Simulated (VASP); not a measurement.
The system is ZnO.

```xyz
2
Lattice="0.0000 2.3447 2.1649 2.3447 0.0000 2.1649 2.3447 2.3447 0.0000" Properties=species:S:1:pos:R:3 pbc="T T T"
Zn    0.0000    0.0000    0.0000
O     1.1723    1.1723    1.0825
```

This cell differs from its parent crystal: epitaxial xy strain +3.0%.

Base run:

| Item | Value |
| --- | --- |
| Program | VASP 6.6.1 |
| Functional | PBE |
| Potentials or basis | VASP PAW PBE potentials, release 64 (Zn, O) |
| Cutoff | 600 eV |
| k mesh | 10 × 10 × 10 |
| Occupations | fermi-dirac, width 0.02 eV |
| Spin | no spin polarisation |

Its results: band gap on the k mesh 0.56 eV; pressure 5.1 GPa.

Problem. The run is repeated on the same cell with these changes: functional from PBE to r2SCAN; cutoff from 600 eV to 660 eV; occupations from fermi-dirac, width 0.02 eV to gaussian, width 0.01 eV. What comes out?

Solution. Band gap on the k mesh 1.01 eV; pressure -1.1 GPa.

Caveats: the structure was generated, so it needn't be the stable form of ZnO; the cell stands under pressure (at least some runs); semilocal functionals underestimate gaps, and a narrow one can read as zero (at least some runs); the PAW data sets were made with another functional, which shifts forces and pressure a little (at least some runs).

Wall time of the runs with 2 atoms in the input: PBE single point, 1.9 min; r2SCAN single point, 6.2 min. They ran on one MPI rank of Intel Xeon 8259CL. Launch command: `mpirun -np 1 vasp_std > vasp.out`. This isn't a like-for-like benchmark. The hosts were shared, so the times are rough.
